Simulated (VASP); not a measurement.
Here is a VASP 6.6.1 calculation.

Contents of INCAR:

```
SYSTEM = KF
PREC = Accurate
ENCUT = 600
EDIFF = 1E-6
ISMEAR = 0
SIGMA = 0.01
LREAL = .FALSE.
LASPH = .TRUE.
NELM = 120
ALGO = Normal
ISIF = 2
LWAVE = .FALSE.
LCHARG = .TRUE.
GGA = CA
LELF = .TRUE.
LVHAR = .TRUE.
NBANDS = 15
GGA_COMPAT = .FALSE.
```

The input KPOINTS:

```
regular mesh
0
G
  6 6 6
  0 0 0
```

POSCAR

```
KF
1.0
    0.0000000000      2.6718500000      2.6718500000
    2.6718500000      0.0000000000      2.6718500000
    2.6718500000      2.6718500000      0.0000000000
K F
1 1
Direct
    0.0000000000      0.0000000000      0.0000000000
    0.5000000000      0.5000000000      0.5000000000
```

Potentials or basis: VASP PAW LDA potentials, release 64 (K_sv, F).

The run is started by

```console
$ cat potpaw_LDA.64/K_sv/POTCAR potpaw_LDA.64/F/POTCAR > POTCAR
$ mpirun -np 1 vasp_std > vasp.out
```

Q: What does it give for the band gap on the k mesh?

A: 5.79 eV.

Q: What does it give for the pressure?

A: -3.4 GPa.

Caveat: the cell stands under tension. LDA gaps usually lie below the measured ones, often by a third to a half.

The LDA single point behind this (2 atoms in its input) needed 22 s of wall time on one MPI rank of Intel Xeon 8259CL. The host was shared with other jobs, which can slow a run.
